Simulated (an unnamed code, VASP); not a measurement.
Two plane-wave programs on Al

File INCAR:

```
SYSTEM = Al
PREC = Accurate
ENCUT = 500
EDIFF = 1E-6
ISMEAR = 0
SIGMA = 0.1
LREAL = .False.
LASPH = .True.
NELM = 120
ALGO = Normal
ISIF = 2
LWAVE = .False.
LCHARG = .False.
GGA = CA
NBANDS = 8
GGA_COMPAT = .False.
```

Contents of KPOINTS:

```
regular mesh
0
Gamma
  8 8 8
  0 0 0
```

File POSCAR:

```
Al
1.0
    0.0000000000      2.0100000000      2.0100000000
    2.0100000000      0.0000000000      2.0100000000
    2.0100000000      2.0100000000      0.0000000000
Al
1
Direct
    0.0000000000      0.0000000000      0.0000000000
```

Input for the unnamed code:

```yaml
crystal:
  lattice:
    - [0.0, 2.01, 2.01]
    - [2.01, 0.0, 2.01]
    - [2.01, 2.01, 0.0]
  atoms:
    - { symbol: Al, position: [0.0, 0.0, 0.0] }
basis:
  ecutwfc: 420
kpoints:
  mp_grid: { grid: [8, 8, 8] }
hamiltonian:
  xc: lda
  pseudopotentials: { kind: paw, paw: { folder: soft_1 } }
scf:
  occupations: { method: gaussian, width: 0.1 }
output:
  forces: true
  stress: true
  eigenvalues: true
```

Alike in both runs: task single point; functional LDA; k mesh 8 × 8 × 8; occupations gaussian, width 0.1 eV; no spin polarisation.

|  | VASP | unnamed code |
| --- | --- | --- |
| version | VASP 6.6.1 | unnamed code |
| potentials or method | VASP PAW LDA potentials, release 64 (Al), cutoff 500 eV | scalar-relativistic, plane waves, PAW |
| valence electrons in the cell | 3 | 3 |

```csv
,VASP,unnamed code,unnamed code less VASP
gap on the k mesh at the Fermi level (eV),none,none,-
pressure (GPa),-2.0,-2.1,-0.08
```

LDA's correlation is that of Perdew and Zunger in VASP and of Perdew and Wang (1992) in the unnamed code. A gap of «none» marks a metal or a gap that the smearing closes.

Cost of the runs:

|  | unnamed code | VASP |
| --- | --- | --- |
| wall time | 0.16 s | not given |
| run on | 4 threads | 1 core |
| processor | Intel Xeon 6975P-C (Granite Rapids) | Intel Xeon 8259CL |
| launch command | `dft run input.yaml --threads 4 --pin off --max-ram 10240MiB --backend cpu --events-out ev --progress --plain --runs-dir out` | `mpirun -np 1 vasp_std > vasp.out` |

Each time is that of a single run on a host shared with other jobs, which can slow it. A time includes anything else that the run computed. The unnamed code was a development build. These times show the scale of the cost.
